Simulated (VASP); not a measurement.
Te2Pt: single point with PBE+D3(BJ)

System: Te2Pt, a slab with vacuum.

```xyz
3
Lattice="4.0270 0.0000 0.0000 -2.0135 3.4875 0.0000 0.0000 0.0000 31.4384" Properties=species:S:1:pos:R:3 pbc="T T T"
Te    2.0135    1.1625   14.3597
Te    0.0000    2.3250   17.0787
Pt    0.0000    0.0000   15.7192
```

```yaml
Program: VASP 6.6.1
Task: single point
Functional: PBE
Dispersion: D3(BJ)
Potentials_or_basis: VASP PAW PBE potentials, release 64 (Te, Pt)
Cutoff: 400 eV
k_mesh: 9 × 9 × 1
Occupations: gaussian, width 0.02 eV
Spin: no spin polarisation
Dipole_correction: yes
Further_INCAR_settings: ALGO = Normal; EDIFF = 1e-06; NBANDS = 18; NELMDL = -8
```

- Largest force: 0.211 eV/Å
- Band gap on the k mesh: 0.80 eV (least direct gap 0.97 eV)
- Dispersion energy per atom: -0.339 eV

Forces in eV/Å, atoms in the order of the input:
```
Te   0.000  0.000 -0.211
Te   0.000  0.000  0.211
Pt   0.000  0.000  0.000
```

Levels at points of the mesh, in eV from the valence-band top:
| k point | band 8 | band 9 | band 10 | band 11 | band 12 | band 13 | band 14 | band 15 |
| --- | --- | --- | --- | --- | --- | --- | --- | --- |
| (0.00, 0.00, 0.00) | -1.79 | -0.56 | 0.00 | 0.00 | 2.40 | 2.40 | 3.88 | 4.04 |

Run time: 2.9 min on 1 thread of Intel(R) Xeon(R) Processor (Emerald Rapids), on a shared host, peak memory 0.45 GiB.

Caveat: spin-orbit coupling is left out, which moves the levels of the heavy elements.
